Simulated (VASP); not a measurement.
# NbGa26P27 (a cell with a defect) in VASP: single point with PBE

Aim: the single point of NbGa26P27 (a cell with a defect) with PBE.

Program: VASP 6.6.1. These are calculated values, not measurements. Logs are shortened: lines on timing, memory, paths and dates and some standing lists are left out, and cuts for length are marked.

### Step 1. The cell of the first run

The cell holds a defect, 54 atoms: a = 11.562 Å, b = 11.562 Å, c = 11.562 Å, α = 60.00°, β = 60.00°, γ = 60.00°.

### Step 2. Single point, PBE, collinear spin

Input file INCAR:

```
SYSTEM = NbGa26P27
PREC = Accurate
ENCUT = 400
EDIFF = 1E-6
ISMEAR = 0
SIGMA = 0.05
LREAL = Auto
LASPH = .TRUE.
NELM = 200
ALGO = Normal
ISIF = 2
LWAVE = .FALSE.
LCHARG = .FALSE.
ISPIN = 2
MAGMOM = 0.78 0 0 0 0 0 0 0 0 0 0 0 0 0 0 0 0 0 0 0 0 0 0 0 0 0 0 0.2 0 0.2 0 0 0 0.2 0 0 0 0 0 0 0 0 0 0 0 0.2 0 0 0 0 0 0 0 0
LORBIT = 11
LMAXMIX = 4
GGA = PE
NBANDS = 280
GGA_COMPAT = .FALSE.
```

Input file KPOINTS:

```
regular mesh
0
G
  1 1 1
  0 0 0
```

Input file POSCAR:

```
NbGa26P27
1.0
    0.0000000000      8.1757500000      8.1757500000
    8.1757500000      0.0000000000      8.1757500000
    8.1757500000      8.1757500000      0.0000000000
Nb Ga P
1 26 27
Direct
    0.0000574467     -0.0000598681      0.0002399738
   -0.0005665144     -0.0006388036      0.3353440105
   -0.0005509493     -0.0006035711      0.6660950669
   -0.0005420208      0.3351502320     -0.0003813581
   -0.0003143674      0.3333354953      0.3336209737
   -0.0006150757      0.3350333837      0.6661816075
   -0.0005860379      0.6659080197     -0.0003666875
   -0.0005691556      0.6658100297      0.3353184474
    0.0000130726      0.6665755744      0.6668007912
    0.3352049484     -0.0006178534     -0.0004006224
    0.3334197695     -0.0003852886      0.3335830489
    0.3351265274     -0.0006509466      0.6661007102
    0.3334148972      0.3333452819     -0.0001188039
    0.3333868262      0.3333155460      0.3336472088
    0.3332479705      0.3331860296      0.6668670172
    0.3351491196      0.6658183350     -0.0003683896
    0.3332354992      0.6666468423      0.3334333502
    0.3332216386      0.6666170405      0.6669018689
    0.6659784224     -0.0006277016     -0.0003979475
    0.6659280382     -0.0006543264      0.3352896250
    0.6666324483     -0.0000249466      0.6667720321
    0.6659006188      0.3350606263     -0.0003914231
    0.6667138182      0.3331943544      0.3333922006
    0.6666711186      0.3331820624      0.6668638989
    0.6666372992      0.6665886536      0.0001717053
    0.6666675428      0.6666178134      0.3334616143
    0.6666151794      0.6665657000      0.6668118035
    0.0849128454      0.0848503227      0.0850378643
    0.0827628135      0.0826774651      0.4173990236
    0.0848183066      0.0847207867      0.7457124263
    0.0827491244      0.4172126930      0.0829568738
    0.0827221500      0.4171077547      0.4174794286
    0.0834473566      0.4165469206      0.7501179304
    0.0848462862      0.7453977545      0.0850287212
    0.0834457508      0.7498642989      0.4167701367
    0.0834316782      0.7498777258      0.7501244574
    0.4172826140      0.0826801030      0.0829204007
    0.4172236279      0.0826550144      0.4174007718
    0.4166022359      0.0833956034      0.7500937551
    0.4172036026      0.4171235872      0.0829821438
    0.4166803214      0.4166165515      0.4168436979
    0.4166459205      0.4165964669      0.7500851809
    0.4166071699      0.7498734886      0.0836288239
    0.4166482673      0.7498146593      0.4168693469
    0.4165854422      0.7498322429      0.7501213891
    0.7455234799      0.0847587396      0.0849837022
    0.7499349993      0.0834005688      0.4167432348
    0.7499351253      0.0833973297      0.7500938423
    0.7499470696      0.4165513667      0.0835949128
    0.7498853392      0.4165964950      0.4168398342
    0.7498798604      0.4165343633      0.7501046426
    0.7499162171      0.7498682623      0.0836541411
    0.7499166075      0.7498388653      0.4167741443
    0.7499739156      0.7499337216      0.7501327050
```

Potentials or basis: VASP PAW PBE potentials, release 64 (Nb_sv, Ga_d, P).

Run with:

```
$ cat potpaw_PBE.64/Nb_sv/POTCAR potpaw_PBE.64/Ga_d/POTCAR potpaw_PBE.64/P/POTCAR > POTCAR
$ mpirun -np 1 vasp_gam > vasp.out
```

OUTCAR:

```text
SYSTEM = NbGa26P27
   PREC = Accurate
   ENCUT = 400
   EDIFF = 1E-6
   ISMEAR = 0
   LREAL = Auto
   LASPH = .TRUE.
   NELM = 200
   ISIF = 2
   ISPIN = 2
   LORBIT = 11
   GGA = PE

 ion  position               nearest neighbor table
   1  0.000  1.000  0.000-  30 2.40  46 2.40  34 2.40  28 2.40
   2  0.999  0.999  0.335-  29 2.35  35 2.36  47 2.36  28 2.36
   3  0.999  0.999  0.666-  29 2.35  48 2.36  36 2.36  30 2.36
   4  0.999  0.335  1.000-  31 2.35  33 2.36  49 2.36  28 2.36
   5  1.000  0.333  0.334-  50 2.36  29 2.37  31 2.37  32 2.37
   6  0.999  0.335  0.666-  32 2.35  51 2.36  33 2.36  30 2.36
[... 46 lines left out ...]
  53  0.750  0.750  0.417-  20 2.36   8 2.36  26 2.36  27 2.36
  54  0.750  0.750  0.750-  25 2.36   9 2.36  21 2.36  27 2.36

  LATTYP: Found a face centered cubic cell.
 ALAT       =    16.3515000000

  Lattice vectors:

 A1 = (   0.0000000000,   8.1757500000,   8.1757500000)
 A2 = (   8.1757500000,   0.0000000000,   8.1757500000)
 A3 = (   8.1757500000,   8.1757500000,   0.0000000000)

Analysis of symmetry for initial positions (statically):
=====================================================================
 Subroutine PRICEL returns:
 Original cell was already a primitive cell.

 Routine SETGRP: Setting up the symmetry group for a
 face centered cubic supercell.

 Subroutine GETGRP returns: Found  1 space group operations
 (whereof  1 operations were pure point group operations)
 out of a pool of 48 trial point group operations.

The static configuration has the point symmetry C_1 .

Analysis of symmetry for dynamics (positions and initial velocities):
=====================================================================
 Subroutine PRICEL returns:
 Original cell was already a primitive cell.

 Routine SETGRP: Setting up the symmetry group for a
 face centered cubic supercell.

 Subroutine GETGRP returns: Found  1 space group operations
 (whereof  1 operations were pure point group operations)
 out of a pool of 48 trial point group operations.

The dynamic configuration has the point symmetry C_1 .

Analysis of structural, dynamic, and magnetic symmetry:
=====================================================================
 Subroutine PRICEL returns:
 Original cell was already a primitive cell.

 Routine SETGRP: Setting up the symmetry group for a
 face centered cubic supercell.

 Subroutine GETGRP returns: Found  1 space group operations
 (whereof  1 operations were pure point group operations)
 out of a pool of 48 trial point group operations.

The overall configuration has the point symmetry C_1 .

 Subroutine INISYM returns: Found  1 space group operations
 (whereof  1 operations are pure point group operations),
 and found     1 'primitive' translations

----------------------------------------------------------------------------------------

                                     Primitive cell

  volume of cell :    1092.9815

  direct lattice vectors                    reciprocal lattice vectors
     0.000000000  8.175750000  8.175750000    -0.061156469  0.061156469  0.061156469
     8.175750000  0.000000000  8.175750000     0.061156469 -0.061156469  0.061156469
     8.175750000  8.175750000  0.000000000     0.061156469  0.061156469 -0.061156469

  length of vectors
    11.562256533 11.562256533 11.562256533     0.105926111  0.105926111  0.105926111

  position of ions in fractional coordinates (direct lattice)
     0.000057447  0.999940132  0.000239974
     0.999433486  0.999361196  0.335344011
     0.999449051  0.999396429  0.666095067
     0.999457979  0.335150232  0.999618642
     0.999685633  0.333335495  0.333620974
     0.999384924  0.335033384  0.666181608
[... 46 lines left out ...]
     0.749916607  0.749838865  0.416774144
     0.749973916  0.749933722  0.750132705

  ion indices of the primitive-cell ions
   primitive index   ion index
                 1           1
                 2           2
                 3           3
                 4           4
                 5           5
                 6           6
[... 46 lines left out ...]
                53          53
                54          54

----------------------------------------------------------------------------------------

 KPOINTS: regular mesh

Automatic generation of k-mesh.
 Grid dimensions read from file:
 generate k-points for:    1    1    1

 Generating k-lattice:

  Cartesian coordinates                     Fractional coordinates (reciprocal lattice)
    -0.061156469  0.061156469  0.061156469     1.000000000  0.000000000  0.000000000
     0.061156469 -0.061156469  0.061156469     0.000000000  1.000000000  0.000000000
     0.061156469  0.061156469 -0.061156469     0.000000000  0.000000000  1.000000000

  Length of vectors
     0.105926111  0.105926111  0.105926111

  Shift w.r.t. Gamma in fractional coordinates (k-lattice)
     0.000000000  0.000000000  0.000000000

 Subroutine IBZKPT returns following result:
 ===========================================

 Found      1 irreducible k-points:

 Following reciprocal coordinates:
            Coordinates               Weight
  0.000000  0.000000  0.000000      1.000000
   k-points           NKPTS =      1   k-points in BZ     NKDIM =      1   number of bands    NBANDS=    280
   number of dos      NEDOS =    301   number of ions     NIONS =     54
   total plane-waves  NPLWV = 512000
   dimension x,y,z NGX =    80 NGY =   80 NGZ =   80
   dimension x,y,z NGXF=   160 NGYF=  160 NGZF=  160
   ions per type =               1  26  27
   NGX,Y,Z   is equivalent  to a cutoff of  11.50, 11.50, 11.50 a.u.
   NGXF,Y,Z  is equivalent  to a cutoff of  23.01, 23.01, 23.01 a.u.
 SYSTEM =  NbGa26P27
   PREC   = accura    normal or accurate (medium, high low for compatibility)
   ISTART =      0    job   : 0-new  1-cont  2-samecut
   ICHARG =      2    charge: 1-file 2-atom 10-const
   ISPIN  =      2    spin polarized calculation?
   LNONCOLLINEAR =      F non collinear calculations
   LSORBIT =      F    spin-orbit coupling
   LASPH  =      T    aspherical Exc in radial PAW
   ENCUT  =  400.0 eV  29.40 Ry    5.42 a.u.  18.86 18.86 18.86*2*pi/ulx,y,z
   NELM   =    200;   NELMIN=  2; NELMDL= -5     # of ELM steps
   EDIFF  = 0.1E-05   stopping-criterion for ELM
   LREAL  =      T    real-space projection
   EDIFFG = 0.1E-04   stopping-criterion for IOM
   NSW    =      0    number of steps for IOM
   IBRION =     -1    ionic relax: 0-MD 1-quasi-New 2-CG
   NFREE  =      0    steps in history (QN), initial steepest desc. (CG)
   ISIF   =      2    stress and relaxation
   ISYM   =      2    0-nonsym 1-usesym 2-fastsym
   POTIM  = 0.5000    time-step for ionic-motion
   TEBEG  =    0.0;   TEEND  =   0.0 temperature during run
   PSTRESS=    0.0 pullay stress
   NELECT =     486.0000    total number of electrons
   NUPDOWN=      -1.0000    fix difference up-down
   EMIN   =  10.00;   EMAX   =-10.00  energy-range for DOS
   EFERMI =   0.00;   METHOD = LEGACY
   ISMEAR =     0;   SIGMA  =   0.05  broadening in eV -4-tet -1-fermi 0-gaus
   EFERMI_NEDOS =   21; number of points for ismear=-14 and -15
   IALGO  =     38    algorithm
   IMIX   =      4    mixing-type and parameters
     AMIX     =   0.40;   BMIX     =  1.00
     AMIX_MAG =   1.60;   BMIX_MAG =  1.00
  volume/ion in A,a.u.               =      20.24       136.59
  Fermi-wavevector in a.u.,A,eV,Ry     =   1.249538  2.361284 21.243377  1.561344
  Thomas-Fermi vector in A             =   2.383574
   LORBIT       =     11    0 simple, 1 ext, 2 COOP (PROOUT), +10 PAW based schemes
   GGA     = PE    functional components
   LHFCALC =     F    Hartree Fock is set to
   AEXX    =    0.0000 exact exchange contribution
   IVDW    =     0    specifies the selected vdW correction
   LEPSILON=     F    determine dielectric tensor
   LRPA    =     F    only Hartree local field effects (RPA)
 spin polarized calculation
 Gauss-broadening in eV      SIGMA  =   0.05
  energy-cutoff  :      400.00
  volume of cell :     1092.98
 maximum number of plane-waves:      9898
 NGX is ok and might be reduce to    80

 number of electron     485.9999973 magnetization       2.0000007

 Free energy of the ion-electron system (eV)
  ---------------------------------------------------
  ext. energy  EPLUGINS =         0.00000000
  ---------------------------------------------------
  free energy    TOTEN  =      -240.21878140 eV

  energy without entropy =     -240.21878140  energy(sigma->0) =     -240.21878140

 E-fermi :   5.5311     XC(G=0):  -9.8062

 val. band max:        5.1610451057   @ k =   0.0000   0.0000   0.0000
 cond. band min:       5.9246542967   @ k =   0.0000   0.0000   0.0000
 fundamental gap:      0.7636091911
 Fermi energy:         5.5310660592

 spin component 1

 k-point     1 :       0.0000    0.0000    0.0000
  band No.  band energies     occupation
      1     -49.4829      1.00000
      2     -25.7152      1.00000
      3     -25.7151      1.00000
      4     -25.7147      1.00000
      5      -9.9240      1.00000
      6      -9.9240      1.00000
[... 247 lines left out ...]
    254       6.6486      0.00000
    255       6.6822      0.00000
 Fermi energy:         5.5310660592

 spin component 2

 k-point     1 :       0.0000    0.0000    0.0000
  band No.  band energies     occupation
      1     -48.8301      1.00000
      2     -24.9622      1.00000
      3     -24.9620      1.00000
      4     -24.9619      1.00000
      5      -9.9234      1.00000
      6      -9.9233      1.00000
[... 247 lines left out ...]
    254       6.7091      0.00000
    255       6.7092      0.00000
 [bands above 255 left out]

------------------------ aborting loop because EDIFF is reached ----------------------------------------

  FORCE on cell =-STRESS in cart. coord.  units (eV):
  Direction    XX          YY          ZZ          XY          YZ          ZX
  --------------------------------------------------------------------------------------
  -------------------------------------------------------------------------------------
  Total       27.3694534     27.3685593     27.3683921     -0.0057329     -0.0031941     -0.0047552
  in kB       40.1202750     40.1189644     40.1187193     -0.0084037     -0.0046822     -0.0069705
  external PRESSURE =      40.1193196 kB  Pullay stress =       0.0000000 kB

 VOLUME and BASIS-vectors are now :
 -----------------------------------------------------------------------------
  energy-cutoff  :      400.00
  volume of cell :     1092.98
      direct lattice vectors                 reciprocal lattice vectors
     0.000000000  8.175750000  8.175750000    -0.061156469  0.061156469  0.061156469
     8.175750000  0.000000000  8.175750000     0.061156469 -0.061156469  0.061156469
     8.175750000  8.175750000  0.000000000     0.061156469  0.061156469 -0.061156469

 POSITION                                       TOTAL-FORCE (eV/Angst)
 -----------------------------------------------------------------------------------
      8.17722      0.00243      8.17573        -0.000038      0.000322     -0.000638
     10.91222     10.91281     16.34165         0.000161     -0.000097      0.004527
     13.61664     13.61707     16.34206        -0.000713     -0.000057      0.002041
     10.91274     16.34395     10.91142        -0.000044      0.003260     -0.000929
      5.45287     10.90078     10.89845        -0.000088      0.000380      0.001091
      8.18568     13.61726     10.90987        -0.003840     -0.000417      0.001086
[... 46 lines left out ...]
      9.53794      9.53857     12.26163         0.001904      0.002073      0.001431
     12.26417     12.26450     12.26287        -0.000374     -0.000357     -0.000377
 -----------------------------------------------------------------------------------
    total drift:                               -0.002298     -0.004699      0.004107

  FREE ENERGIE OF THE ION-ELECTRON SYSTEM (eV)
  ---------------------------------------------------
  free  energy   TOTEN  =      -240.2187813992 eV

  energy  without entropy=     -240.2187813992  energy(sigma->0) =     -240.21878140

 total charge

# of ion       s       p       d       tot
------------------------------------------
    1        2.183   5.972   2.689  10.844
    2        0.839   0.874  10.016  11.729
    3        0.839   0.873  10.016  11.729
    4        0.839   0.874  10.016  11.729
    5        0.826   0.869  10.015  11.710
    6        0.839   0.873  10.016  11.729
[... 46 lines left out ...]
   53        0.989   1.582   0.000   2.571
   54        0.989   1.582   0.000   2.571
--------------------------------------------------
tot         50.639  71.253 263.116 385.008

 magnetization (x)

# of ion       s       p       d       tot
------------------------------------------
    1        0.011   0.006   0.992   1.009
    2        0.011   0.010   0.000   0.022
    3        0.011   0.011   0.000   0.022
    4        0.011   0.010   0.000   0.022
    5       -0.000  -0.000   0.000  -0.000
    6        0.011   0.011   0.000   0.022
[... 46 lines left out ...]
   53        0.000   0.004   0.000   0.004
   54       -0.000  -0.001   0.000  -0.001
--------------------------------------------------
tot          0.132   0.067   1.000   1.199
```

It took 25 min on 1 thread of Intel Xeon 8259CL, shared host; peak memory 1.4 GiB.

Results:

```
Free energy                                           : -240.2188 eV
Pressure                                              : 4.0 GPa
Largest force                                         : 0.005 eV/Å
Band gap on the k mesh                                : 0.76 eV
Net moment                                            : 2.00 μB per cell
Site moments                                          : Nb +1.01; Ga +0.02, -0.00, +0.00 (each value once); P -0.03, -0.00, +0.00 (each value once) μB
Valence electrons inside the program's atomic spheres : Nb 10.84; Ga 11.73, 11.71, 11.72 (each value once); P 2.58, 2.56, 2.57 (each value once)
```

Forces in eV/Å, atoms in the order of the input:
```
Nb   0.000  0.000 -0.001
Ga   0.000  0.000  0.005
Ga  -0.001  0.000  0.002
Ga   0.000  0.003 -0.001
Ga   0.000  0.000  0.001
Ga  -0.004  0.000  0.001
Ga  -0.001  0.004  0.000
Ga  -0.002  0.001 -0.001
Ga   0.001  0.001  0.000
Ga   0.003  0.000  0.000
Ga   0.001  0.000  0.001
Ga   0.000 -0.003  0.000
Ga   0.001  0.001  0.000
Ga  -0.001 -0.001  0.000
Ga   0.001  0.000  0.000
Ga   0.000  0.000 -0.003
Ga  -0.001  0.000  0.000
Ga   0.000  0.000  0.001
Ga   0.004  0.000 -0.001
Ga   0.001 -0.003  0.000
Ga   0.001  0.001  0.000
Ga   0.001  0.000 -0.002
Ga   0.000 -0.001  0.000
Ga   0.001  0.000  0.001
Ga   0.001  0.001 -0.001
Ga  -0.001 -0.001  0.001
Ga   0.000  0.000  0.000
P   -0.002 -0.003 -0.003
P    0.000  0.000 -0.001
P    0.000  0.000  0.000
P   -0.001  0.000 -0.001
P   -0.001 -0.001  0.000
P    0.001 -0.001 -0.001
P    0.001 -0.002  0.000
P    0.001 -0.001 -0.002
P    0.001 -0.002 -0.001
P    0.000 -0.001 -0.001
P    0.000  0.000  0.000
P   -0.002  0.002 -0.001
P   -0.001 -0.001  0.001
P   -0.001 -0.001 -0.001
P    0.000  0.001 -0.001
P   -0.001  0.000  0.001
P    0.001 -0.001  0.001
P    0.001  0.001  0.002
P   -0.001  0.001  0.000
P   -0.001  0.001 -0.002
P   -0.002  0.001 -0.001
P    0.000 -0.001  0.001
P    0.000  0.001  0.000
P    0.002  0.002  0.002
P   -0.001 -0.001  0.001
P    0.002  0.002  0.001
P    0.000  0.000  0.000
```

Caveat: the k points lie up to 0.67 Å⁻¹ apart.
